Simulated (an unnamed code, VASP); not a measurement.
**NiRu2: VASP beside the unnamed code**

Contents of INCAR:

```
SYSTEM = NiRu2
  PREC = Accurate
  ENCUT = 600
  EDIFF = 1E-7
  ISMEAR = 0
  SIGMA = 0.1
  LREAL = .FALSE.
  LASPH = .TRUE.
  NELM = 150
  ALGO = Normal
  ISIF = 3
  LWAVE = .FALSE.
  LCHARG = .FALSE.
  ISPIN = 2
  MAGMOM = 0.38 0.38 0.31 0.31 0.31 0.31
  LORBIT = 11
  LMAXMIX = 4
  GGA = PE
  IBRION = 2
  NSW = 90
  EDIFFG = -0.04
```

The input KPOINTS:

```
regular mesh
0
G
  4 4 4
  0 0 0
```

File POSCAR:

```
NiRu2
1.0
    0.0000000000      3.3011051372      3.3011051372
    3.3011051372      0.0000000000      3.3011051372
    3.3011051372      3.3011051372      0.0000000000
Ni Ru
2 4
Direct
    0.0000000000      0.0000000000      0.0000000000
    0.2500000000      0.2500000000      0.2500000000
    0.6250000000      0.6250000000      0.6250000000
    0.1250000000      0.6250000000      0.6250000000
    0.6250000000      0.6250000000      0.1250000000
    0.6250000000      0.1250000000      0.6250000000
```

Input for the unnamed code:

```yaml
crystal:
  lattice:
    - [0.0, 3.3011051372, 3.3011051372]
    - [3.3011051372, 0.0, 3.3011051372]
    - [3.3011051372, 3.3011051372, 0.0]
  atoms:
    - { symbol: Ni, position: [0.0, 0.0, 0.0], spin: 0.38 }
    - { symbol: Ni, position: [0.25, 0.25, 0.25], spin: 0.38 }
    - { symbol: Ru, position: [0.625, 0.625, 0.625], spin: 0.31 }
    - { symbol: Ru, position: [0.125, 0.625, 0.625], spin: 0.31 }
    - { symbol: Ru, position: [0.625, 0.625, 0.125], spin: 0.31 }
    - { symbol: Ru, position: [0.625, 0.125, 0.625], spin: 0.31 }
basis:
  ecutwfc: 420
kpoints:
  mp_grid: { grid: [4, 4, 4] }
hamiltonian:
  xc: pbe
scf:
  occupations: { method: gaussian, width: 0.1 }
  lower_state_search: "off"
output:
  forces: true
  stress: true
  eigenvalues: true
  populations: true
magnetization:
  spin_polarized: true
relax:
  adjacent_minimum: "off"
  f_tol: 0.04
  max_steps: 70
  cell: { stress_tol: 0.4 }
```

Alike in both runs: task relaxation of cell and atoms; functional PBE; k mesh 4 × 4 × 4; occupations gaussian, width 0.1 eV; collinear spin.

|  | VASP | unnamed code |
| --- | --- | --- |
| version | VASP 6.6.1 | unnamed code |
| potentials or method | VASP PAW PBE potentials, release 64 (Ni, Ru_pv), cutoff 600 eV | scalar-relativistic, plane waves, PAW |
| valence electrons in the cell | 76 | 100 |

```tsv
	VASP	unnamed code	unnamed code less VASP
gap on the k mesh at the Fermi level, each at its own relaxed structure (eV)	none	none	-
net moment per atom (μB)	0.00	0.73	+0.729
size of the moment on the site where the two differ most (μB)	0.00	0.70	+0.703
relaxed volume (Å³/atom)	14.49	14.61	+0.117
relaxed cell length with the largest relative difference (Å)	4.972	4.986	+0.0134
```

The net moments are unlike, so the other rows may belong to different states. Site moments also hang on the region over which each program counts them. A gap of «none» marks a metal or a gap that the smearing closes. VASP's potentials hold 76 valence electrons a cell and the unnamed code's 100, so a difference there can come from the potentials and not from the codes.

The k mesh is coarse, so the values compare programs but aren't converged. Noted on VASP's run: the volume moved by over 15 %.

Time and hardware:

|  | VASP | unnamed code |
| --- | --- | --- |
| wall time | not given | 26 s |
| run on | 1 core | 1 thread |
| processor | AMD EPYC 7R13 | Intel Xeon 6975P-C (Granite Rapids) |
| launch command | `mpirun -np 1 vasp_std > vasp.out` | `dft run input.yaml --threads 1 --pin off --max-ram 2560MiB --backend cpu --events-out ev --progress --plain --runs-dir out` |

Each run was timed once on a host shared with other jobs, which can slow it. The unnamed code's time covers its whole relaxation, of 7 steps. The unnamed code was a development build. These times show the scale of the cost.
